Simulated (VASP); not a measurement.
A run of VASP 6.6.1 is set up as follows.

INCAR

```
  ALGO = Normal
  EDIFF = 1E-6
  ENCUT = 600
  GGA = PE
  GGA_COMPAT = F
  ISIF = 2
  ISMEAR = 0
  LASPH = T
  LCHARG = F
  LREAL = F
  LWAVE = F
  NBANDS = 15
  NELM = 120
  PREC = Accurate
  SIGMA = 0.01
```

File KPOINTS:

```
k-points
0
Gamma
  7 7 7
```

File POSCAR:

```
SrO
1.0
    0.0000000000      2.6000709780      2.6000709780
    2.6000709780      0.0000000000      2.6000709780
    2.6000709780      2.6000709780      0.0000000000
Sr O
1 1
Direct
    0.5000000000      0.5000000000      0.5000000000
    0.0000000000      0.0000000000      0.0000000000
```

Potentials or basis: VASP PAW PBE potentials, release 64 (Sr_sv, O).

Run with:

```console
$ cat potpaw_PBE.64/Sr_sv/POTCAR potpaw_PBE.64/O/POTCAR > POTCAR
$ mpirun -np 1 vasp_std > vasp.out
```

Task: Predict the pressure.

Result: 0.2 GPa.

Task: Predict the band gap on the k mesh.

Result: 3.38 eV (least direct gap 3.50 eV).

Caveat: an odd mesh through Γ misses points on the zone boundary, where band edges can lie.

The PBE single point behind this (2 atoms in its input) took 17 s (wall time) on one MPI rank of Intel Xeon 8481C. The host was shared with other jobs, which can slow a run.
